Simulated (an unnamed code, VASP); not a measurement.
## Be3As2 in VASP and in the unnamed code

File INCAR:

```
  PREC = Accurate
  ENCUT = 600
  EDIFF = 1E-6
  ISMEAR = 0
  SIGMA = 0.1
  LREAL = F
  LASPH = T
  NELM = 100
  ALGO = Fast
  ISIF = 3
  LWAVE = F
  LCHARG = F
  GGA = PE
  IBRION = 2
  NSW = 90
  EDIFFG = -0.04
```

KPOINTS

```
regular mesh
0
Gamma
  6 6 6
```

Contents of POSCAR:

```
Be3As2
1.0
    1.5958544625      0.9213670035      7.3975949396
   -1.5958544625      0.9213670035      7.3975949396
    0.0000000000     -1.8427340069      7.3975949396
Be As
3 2
Direct
    0.0000000000      0.0000000000      0.0000000000
    0.2095000000      0.2095000000      0.2095000000
    0.7905000000      0.7905000000      0.7905000000
    0.4000000000      0.4000000000      0.4000000000
    0.6000000000      0.6000000000      0.6000000000
```

Input for the unnamed code:

```yaml
crystal:
  lattice:
    - [1.5958544625, 0.9213670035, 7.3975949396]
    - [-1.5958544625, 0.9213670035, 7.3975949396]
    - [0.0, -1.8427340069, 7.3975949396]
  atoms:
    - { symbol: Be, position: [0.0, 0.0, 0.0] }
    - { symbol: Be, position: [0.2095, 0.2095, 0.2095] }
    - { symbol: Be, position: [0.7905, 0.7905, 0.7905] }
    - { symbol: As, position: [0.4, 0.4, 0.4] }
    - { symbol: As, position: [0.6, 0.6, 0.6] }
basis:
  ecutwfc: 420
kpoints:
  mp_grid: { grid: [6, 6, 6] }
hamiltonian:
  xc: pbe
scf:
  occupations: { method: gaussian, width: 0.1 }
  lower_state_search: "off"
output:
  forces: true
  stress: true
  eigenvalues: true
relax:
  adjacent_minimum: "off"
  f_tol: 0.04
  max_steps: 70
  cell: { stress_tol: 0.4 }
```

Alike in both runs: task relaxation of cell and atoms; functional PBE; k mesh 6 × 6 × 6; occupations gaussian, width 0.1 eV; no spin polarisation.

|  | VASP | unnamed code |
| --- | --- | --- |
| version | VASP 6.6.1 | unnamed code |
| potentials or method | VASP PAW PBE potentials, release 64 (Be, As) | scalar-relativistic, plane waves, PAW |
| plane-wave cutoff (eV) | 600 | 420 |
| valence electrons in the cell | 16 | 36 |

```csv
,VASP,unnamed code,unnamed code less VASP
"gap on the k mesh at the Fermi level, each at its own relaxed structure (eV)",none,none,-
relaxed volume (Å³/atom),13.76,13.68,-0.084
relaxed length of the cell vector where the two differ most in proportion (Å),6.805,6.798,-0.0074
```

A gap of «none» marks a metal or a gap that the smearing closes. VASP's potentials hold 16 valence electrons a cell and the unnamed code's 36, so a difference there can come from the potentials and not from the codes.

The k mesh is coarse, so the values compare programs but aren't converged.

Time and hardware:

- unnamed code: 25 s of wall time on 1 thread of an Arm Neoverse V1, started by `dft run input.yaml --threads 1 --pin off --max-ram 2560MiB --backend cpu --events-out ev --progress --plain --runs-dir out`.

Each run was timed once on a host shared with other jobs, which can slow it. The unnamed code's time covers its whole relaxation, of 8 steps. The unnamed code was a development build. These times show the scale of the cost.
